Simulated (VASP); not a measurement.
Runs of VASP 6.6.1 on HfB2. The structure is that of space group P6/mmm (No. 191), or close to it. The cells are those of the table. 

```tsv
cell	k mesh	gap on the mesh (eV)	pressure (GPa)
a = 3.185, b = 3.185, c = 3.540 Å, angles 90.0, 90.0, 120.0°, 3 atoms	15 × 15 × 12	none	(a)
a = 3.140, b = 3.140, c = 3.480 Å, angles 90.0, 90.0, 120.0°, 3 atoms	6 × 6 × 6	none	-9.5
a = 3.131, b = 3.131, c = 3.462 Å, angles 90.0, 90.0, 120.0°, 3 atoms	15 × 15 × 12	none	(c)
a = 3.074, b = 3.074, c = 3.383 Å, angles 90.0, 90.0, 120.0°, 3 atoms	15 × 15 × 12	none	9.7
a = 3.159, b = 3.159, c = 3.501 Å, angles 90.0, 90.0, 120.0°, 3 atoms	15 × 15 × 12	none	-13.9
a = 3.106, b = 3.106, c = 3.418 Å, angles 90.0, 90.0, 120.0°, 3 atoms	9 × 9 × 6	none	0.6
a = 3.103, b = 3.103, c = 3.422 Å, angles 90.0, 90.0, 120.0°, 3 atoms	15 × 15 × 12	none	(b)
a = 3.044, b = 3.044, c = 3.343 Å, angles 90.0, 90.0, 120.0°, 3 atoms	15 × 15 × 12	none	20.2
```

Alike in all rows: task single point; level LDA; potentials or basis VASP PAW LDA potentials, release 64 (Hf_pv, B); no spin polarisation; cutoff (eV) 500; smearing gaussian 0.1 eV.

Task: Fill in the values left out.

Result: (a) -19.7; (b) 0.7; (c) -7.1.

Caveats: some runs use coarse meshes; spin-orbit coupling is left out, which moves the levels of the heavy elements; the cell stands under tension (at least some runs); the cell stands under pressure (at least some runs).

A k mesh can miss the band edges, and the runs leave out spin-orbit coupling on Hf.

A gap of «none» marks levels without a gap at the run's occupations.

Time and hardware: 8 timed runs behind this (LDA single point; inputs of 3 atoms) took 10 to 49 s of wall time each (median 46 s), on one MPI rank of Intel Xeon 8259CL. Launch command: `mpirun -np 1 vasp_std > vasp.out`. The hosts were shared with other jobs, which can slow a run.
